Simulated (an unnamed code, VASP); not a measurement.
# Two plane-wave programs on In3GaP4

```
CELL_PARAMETERS angstrom
2.04896 1.18297 13.41600
-2.04896 1.18297 13.41600
0.00000 -2.36594 13.41600
ATOMIC_POSITIONS crystal
Ga 0.00030 0.00030 0.00030
In 0.25244 0.25244 0.25244
In 0.50008 0.50008 0.50008
In 0.74776 0.74776 0.74776
P 0.31609 0.31609 0.31609
P 0.56338 0.56338 0.56338
P 0.81106 0.81106 0.81106
P 0.05890 0.05890 0.05890
```

Alike in both runs: task single point; functional PBE; k mesh 8 × 8 × 8; occupations fermi-dirac, width 0.02 eV; no spin polarisation.

|  | VASP | unnamed code |
| --- | --- | --- |
| version | VASP 6.6.1 | unnamed code |
| potentials or method | VASP PAW PBE potentials, release 64 (Ga_d, In_d, P) | plane waves, PAW |
| plane-wave cutoff (eV) | 570 | 420 |
| valence electrons in the cell | 72 | 72 |

|  | VASP | unnamed code | unnamed code less VASP |
| --- | --- | --- | --- |
| pressure (GPa) | 1.8 | 1.8 | +0.03 |
| rms of the force components (eV/Å) | 0.015 | 0.016 | +0.0011 |

Atom by atom the forces differ by 0.002 eV/Å (rms over components).

Run times:

|  | VASP | unnamed code |
| --- | --- | --- |
| wall time | not given | 9.6 s |
| run on | 8 cores (one MPI rank each) | 4 threads |
| processor | AMD EPYC 7R43 (Zen 3) | Intel Xeon 6975P-C (Granite Rapids) |
| launch command | `mpirun -np 8 vasp_std > vasp.out` | `dft run input.yaml --threads 4 --pin off --max-ram 6451MiB --backend cpu --events-out ev --progress --plain --runs-dir out` |

Each run was timed once on a shared host, so it is rough. A run may also have computed things that aren't shown. The unnamed code was a development build. These times show the scale of the cost.
